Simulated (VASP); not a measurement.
# TiB2 (P6/mmm) in VASP: notebook, part 2 of 2

VASP 6.6.1. Earlier steps stand in the parts before.

## 3. Single point, LDA

File INCAR:

```
  ALGO = Normal
  EDIFF = 1E-6
  ENCUT = 500
  GGA = CA
  GGA_COMPAT = F
  ISIF = 2
  ISMEAR = 0
  LASPH = T
  LCHARG = F
  LREAL = F
  LWAVE = F
  NBANDS = 16
  NELM = 120
  PREC = Accurate
  SIGMA = 0.1
```

File KPOINTS:

```
k-points
0
Gamma
  18 18 14
```

File POSCAR:

```
TiB2
1.0
    2.9936880128      0.0000000000      0.0000000000
   -1.4968440064      2.5926098701      0.0000000000
    0.0000000000      0.0000000000      3.1601725324
Ti B
1 2
Direct
    0.0000000000      0.0000000000      0.0000000000
    0.3333333333      0.6666666667      0.5000000000
    0.6666666667      0.3333333333      0.5000000000
```

Potentials or basis: VASP PAW LDA potentials, release 64 (Ti_sv, B).

Run with:

```console
cat potpaw_LDA.64/Ti_sv/POTCAR potpaw_LDA.64/B/POTCAR > POTCAR
mpirun -np 1 vasp_std > vasp.out
```

OUTCAR:

```text
EDIFF = 1E-6
   ENCUT = 500
   GGA = CA
   ISIF = 2
   ISMEAR = 0
   LASPH = T
   LREAL = F
   NELM = 120
   PREC = Accurate

 ion  position               nearest neighbor table
   1  0.000  0.000  0.000-   2 2.34   3 2.34   2 2.34   3 2.34   3 2.34   3 2.34   2 2.34   2 2.34
                             3 2.34   3 2.34   2 2.34   2 2.34
   2  0.333  0.667  0.500-   3 1.73   3 1.73   3 1.73   1 2.34   1 2.34   1 2.34   1 2.34   1 2.34
                             1 2.34
   3  0.667  0.333  0.500-   2 1.73   2 1.73   2 1.73   1 2.34   1 2.34   1 2.34   1 2.34   1 2.34
                             1 2.34

  LATTYP: Found a hexagonal cell.
 ALAT       =     2.9936880128
 C/A-ratio  =     1.0556118470

  Lattice vectors:

 A1 = (   2.9936880128,   0.0000000000,   0.0000000000)
 A2 = (  -1.4968440064,   2.5926098701,   0.0000000000)
 A3 = (   0.0000000000,   0.0000000000,   3.1601725324)

Analysis of symmetry for initial positions (statically):
=====================================================================
 Subroutine PRICEL returns:
 Original cell was already a primitive cell.

 Routine SETGRP: Setting up the symmetry group for a
 hexagonal supercell.

 Subroutine GETGRP returns: Found 24 space group operations
 (whereof 24 operations were pure point group operations)
 out of a pool of 24 trial point group operations.

The static configuration has the point symmetry D_6h.

Analysis of symmetry for dynamics (positions and initial velocities):
=====================================================================
 Subroutine PRICEL returns:
 Original cell was already a primitive cell.

 Routine SETGRP: Setting up the symmetry group for a
 hexagonal supercell.

 Subroutine GETGRP returns: Found 24 space group operations
 (whereof 24 operations were pure point group operations)
 out of a pool of 24 trial point group operations.

The dynamic configuration has the point symmetry D_6h.

 Subroutine INISYM returns: Found 24 space group operations
 (whereof 24 operations are pure point group operations),
 and found     1 'primitive' translations

----------------------------------------------------------------------------------------

                                     Primitive cell

  volume of cell :      24.5276

  direct lattice vectors                    reciprocal lattice vectors
     2.993688013  0.000000000  0.000000000     0.334036144  0.192855858  0.000000000
    -1.496844006  2.592609870  0.000000000     0.000000000  0.385711715  0.000000000
     0.000000000  0.000000000  3.160172532     0.000000000  0.000000000  0.316438419

  length of vectors
     2.993688013  2.993688013  3.160172532     0.385711715  0.385711715  0.316438419

  position of ions in fractional coordinates (direct lattice)
     0.000000000  0.000000000  0.000000000
     0.333333333  0.666666667  0.500000000
     0.666666667  0.333333333  0.500000000

  ion indices of the primitive-cell ions
[... 22 lines left out ...]

  Shift w.r.t. Gamma in fractional coordinates (k-lattice)
     0.000000000  0.000000000  0.000000000

 Subroutine IBZKPT returns following result:
 ===========================================

 Found    296 irreducible k-points:

 Following reciprocal coordinates:
            Coordinates               Weight
  0.000000  0.000000  0.000000      1.000000
  0.055556  0.000000  0.000000      6.000000
  0.111111  0.000000  0.000000      6.000000
  0.166667  0.000000  0.000000      6.000000
  0.222222  0.000000  0.000000      6.000000
  0.277778 -0.000000  0.000000      6.000000
[... 16 lines left out ...]
  0.333333  0.111111  0.000000     12.000000
  0.388889  0.111111  0.000000     12.000000
 [... further k-points ...]
   k-points           NKPTS =    296   k-points in BZ     NKDIM =    296   number of bands    NBANDS=     16
   number of dos      NEDOS =    301   number of ions     NIONS =      3
   total plane-waves  NPLWV =  13824
   dimension x,y,z NGX =    24 NGY =   24 NGZ =   24
   dimension x,y,z NGXF=    48 NGYF=   48 NGZF=   48
   ions per type =               1   2
   NGX,Y,Z   is equivalent  to a cutoff of  13.33, 13.33, 12.63 a.u.
   NGXF,Y,Z  is equivalent  to a cutoff of  26.66, 26.66, 25.25 a.u.
 SYSTEM =  unknown system
   PREC   = accura    normal or accurate (medium, high low for compatibility)
   ISTART =      0    job   : 0-new  1-cont  2-samecut
   ICHARG =      2    charge: 1-file 2-atom 10-const
   ISPIN  =      1    spin polarized calculation?
   LNONCOLLINEAR =      F non collinear calculations
   LSORBIT =      F    spin-orbit coupling
   LASPH  =      T    aspherical Exc in radial PAW
   ENCUT  =  500.0 eV  36.75 Ry    6.06 a.u.   5.46  5.46  5.76*2*pi/ulx,y,z
   NELM   =    120;   NELMIN=  2; NELMDL= -5     # of ELM steps
   EDIFF  = 0.1E-05   stopping-criterion for ELM
   LREAL  =      F    real-space projection
   EDIFFG = 0.1E-04   stopping-criterion for IOM
   NSW    =      0    number of steps for IOM
   IBRION =     -1    ionic relax: 0-MD 1-quasi-New 2-CG
   NFREE  =      0    steps in history (QN), initial steepest desc. (CG)
   ISIF   =      2    stress and relaxation
   ISYM   =      2    0-nonsym 1-usesym 2-fastsym
   POTIM  = 0.5000    time-step for ionic-motion
   TEBEG  =    0.0;   TEEND  =   0.0 temperature during run
   PSTRESS=    0.0 pullay stress
   NELECT =      18.0000    total number of electrons
   NUPDOWN=      -1.0000    fix difference up-down
   EMIN   =  10.00;   EMAX   =-10.00  energy-range for DOS
   EFERMI =   0.00;   METHOD = LEGACY
   ISMEAR =     0;   SIGMA  =   0.10  broadening in eV -4-tet -1-fermi 0-gaus
   EFERMI_NEDOS =   21; number of points for ismear=-14 and -15
   IALGO  =     38    algorithm
   IMIX   =      4    mixing-type and parameters
     AMIX     =   0.40;   BMIX     =  1.00
     AMIX_MAG =   1.60;   BMIX_MAG =  1.00
  volume/ion in A,a.u.               =       8.18        55.17
  Fermi-wavevector in a.u.,A,eV,Ry     =   1.476661  2.790485 29.667884  2.180528
  Thomas-Fermi vector in A             =   2.591160
   LORBIT       =      0    0 simple, 1 ext, 2 COOP (PROOUT), +10 PAW based schemes
   GGA     = CA    functional components
   LHFCALC =     F    Hartree Fock is set to
   AEXX    =    0.0000 exact exchange contribution
   IVDW    =     0    specifies the selected vdW correction
   LEPSILON=     F    determine dielectric tensor
   LRPA    =     F    only Hartree local field effects (RPA)
 non-spin polarized calculation
 Gauss-broadening in eV      SIGMA  =   0.10
  energy-cutoff  :      500.00
  volume of cell :       24.53
 maximum number of plane-waves:       646
 NGX is ok and might be reduce to    24

 number of electron      18.0000000 magnetization

 Free energy of the ion-electron system (eV)
  ---------------------------------------------------
  ext. energy  EPLUGINS =         0.00000000
  ---------------------------------------------------
  free energy    TOTEN  =       -26.92180579 eV

  energy without entropy =      -26.92009343  energy(sigma->0) =      -26.92094961

 E-fermi :  10.4673     XC(G=0): -13.1713

 val. band max:       10.4483881544   @ k =   0.0556   0.0556   0.5000
 cond. band min:      10.4691864210   @ k =   0.0000   0.0000   0.3571
 fundamental gap:      0.0207982666
 Fermi energy:        10.4673443315

 k-point     1 :       0.0000    0.0000    0.0000
  band No.  band energies     occupation
      1     -45.6918      2.00000
      2     -22.4391      2.00000
      3     -22.0955      2.00000
      4     -22.0955      2.00000
      5      -3.0941      2.00000
      6       7.6785      2.00000
[... 433 lines left out ...]
      3     -22.3560      2.00000
      4     -22.2381      2.00000
      5       0.4878      2.00000
      6       2.1238      2.00000
[... 8 lines left out ...]
     15      18.8196      0.00000
     16      19.8730      0.00000

 [... further k-points ...]

------------------------ aborting loop because EDIFF is reached ----------------------------------------

  FORCE on cell =-STRESS in cart. coord.  units (eV):
  Direction    XX          YY          ZZ          XY          YZ          ZX
  --------------------------------------------------------------------------------------
  -------------------------------------------------------------------------------------
  Total        0.0939704      0.0939704      0.0929925      0.0000000     -0.0000000      0.0000000
  in kB        6.1382890      6.1382890      6.0744090      0.0000000     -0.0000000      0.0000000
  external PRESSURE =       6.1169957 kB  Pullay stress =       0.0000000 kB

 VOLUME and BASIS-vectors are now :
 -----------------------------------------------------------------------------
  energy-cutoff  :      500.00
  volume of cell :       24.53
      direct lattice vectors                 reciprocal lattice vectors
     2.993688013  0.000000000  0.000000000     0.334036144  0.192855858  0.000000000
    -1.496844006  2.592609870  0.000000000     0.000000000  0.385711715  0.000000000
     0.000000000  0.000000000  3.160172532     0.000000000  0.000000000  0.316438419

 POSITION                                       TOTAL-FORCE (eV/Angst)
 -----------------------------------------------------------------------------------
      0.00000      0.00000      0.00000        -0.000000      0.000000      0.000000
     -0.00000      1.72841      1.58009         0.000000     -0.000000      0.000000
      1.49684      0.86420      1.58009        -0.000000      0.000000      0.000000
 -----------------------------------------------------------------------------------
    total drift:                               -0.000000      0.000000      0.000000

  FREE ENERGIE OF THE ION-ELECTRON SYSTEM (eV)
  ---------------------------------------------------
  free  energy   TOTEN  =       -26.9218057927 eV

  energy  without entropy=      -26.9200934304  energy(sigma->0) =      -26.92094961
```

OSZICAR:

```text
N       E                     dE             d eps       ncg     rms          rms(c)
DAV:   1     0.116262599639E+03    0.11626E+03   -0.88169E+03  9496   0.125E+03
DAV:   2    -0.255649460567E+02   -0.14183E+03   -0.13708E+03 10360   0.336E+02
DAV:   3    -0.320693522039E+02   -0.65044E+01   -0.64408E+01 13552   0.710E+01
DAV:   4    -0.322183832832E+02   -0.14903E+00   -0.14898E+00 11744   0.956E+00
DAV:   5    -0.322220899126E+02   -0.37066E-02   -0.37065E-02 13488   0.122E+00    0.173E+01
DAV:   6    -0.269422782204E+02    0.52798E+01   -0.20563E+01 13576   0.498E+01    0.380E+00
DAV:   7    -0.269240764595E+02    0.18202E-01   -0.11121E+00 10144   0.122E+01    0.354E+00
DAV:   8    -0.269221720837E+02    0.19044E-02   -0.75835E-02 15504   0.229E+00    0.905E-01
DAV:   9    -0.269222651571E+02   -0.93073E-04   -0.29158E-02 11912   0.229E+00    0.267E-01
DAV:  10    -0.269218278350E+02    0.43732E-03   -0.31944E-03 13392   0.686E-01    0.654E-02
DAV:  11    -0.269218179037E+02    0.99313E-05   -0.30625E-04 12344   0.174E-01    0.740E-02
DAV:  12    -0.269218062475E+02    0.11656E-04   -0.74415E-05 12416   0.104E-01    0.608E-03
DAV:  13    -0.269218057927E+02    0.45484E-06   -0.35659E-06 11072   0.210E-02
   1 F= -.26921806E+02 E0= -.26920950E+02  d E =-.171236E-02
```

stdout:

```text
POSCAR found type information on POSCAR TiB
 POSCAR found :  2 types and       3 ions
 scaLAPACK will be used
 LDA part: xc-table for (Slater(with rela. corr.)+CA(PZ))
 , standard interpolation
 POSCAR, INCAR and KPOINTS ok, starting setup
 FFT: planning ... GRIDC
 FFT: planning ... GRID_SOFT
 FFT: planning ... GRID
 WAVECAR not read
 entering main loop
```

Wall time 1.8 min (1 thread of Intel Xeon 8481C, shared host); peak memory 0.22 GiB.

Results:

| Item | Value |
| --- | --- |
| Free energy | -26.9218 eV |
| Pressure | 0.6 GPa |
| Band gap on the k mesh | zero (bands 9 and 10 overlap by 0.64 eV) |

The gap in the log of VASP goes by the Fermi energy; the results here count the filled bands.